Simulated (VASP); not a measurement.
Set up this calculation in VASP 6.6.1, as the native input.

```yaml
Task: single point
Functional: PBE
Potentials_or_basis: VASP PAW PBE potentials, release 64 (In_d, Si, S)
Cutoff: 500 eV
k_mesh: 3 × 3 × 3
Occupations: gaussian, width 0.15 eV
Spin: no spin polarisation
Dipole_correction: no
Further_INCAR_settings: ALGO = Normal; EDIFF = 1e-06; NBANDS = 46
```

The structure of In2SiS lies in POSCAR:

```
In2SiS
1.0
   -3.0185354876      3.0185354876      6.1614711721
    3.0185354876     -3.0185354876      6.1614711721
    3.0185354876      3.0185354876     -6.1614711721
In Si S
4 2 2
Direct
    0.6386464364      0.6250000000      0.5136464364
    0.1113535636      0.1250000000      0.4863535636
    0.3750000000      0.8886464364      1.0136464364
    0.8750000000      0.3613535636     -0.0136464364
    0.0000000000      0.0000000000      0.0000000000
    0.7500000000      0.2500000000      0.5000000000
    0.5000000000      0.5000000000      0.0000000000
    0.2500000000      0.7500000000      0.5000000000
```

One way to write it, as run:

INCAR

```
SYSTEM = In2SiS
ALGO = Normal ; EDIFF = 1E-6
ENCUT = 500 ; GGA = PE
GGA_COMPAT = .False. ; ISIF = 2
ISMEAR = 0 ; LASPH = .True.
LCHARG = .False. ; LREAL = .False.
LWAVE = .False. ; NBANDS = 46
NELM = 120 ; PREC = Accurate
SIGMA = 0.15
```

KPOINTS

```
k-points
0
Gamma
  3 3 3
  0 0 0
```

Potentials or basis: VASP PAW PBE potentials, release 64 (In_d, Si, S).

Run with:

```bash
$ cat potpaw_PBE.64/In_d/POTCAR potpaw_PBE.64/Si/POTCAR potpaw_PBE.64/S/POTCAR > POTCAR
$ mpirun -np 1 vasp_std > vasp.out
```

It gave:

The pressure is -0.1 GPa and the largest force is 0.004 eV/Å. The band gap on the k mesh is 0.38 eV.

Caveat: semilocal functionals underestimate gaps, and a narrow one can read as zero; spin-orbit coupling is left out, which moves the levels of the heavy elements.

Wall time 2.6 min on 1 thread of Intel(R) Xeon(R) Processor (Emerald Rapids), with other jobs on the host, peak memory 0.44 GiB.
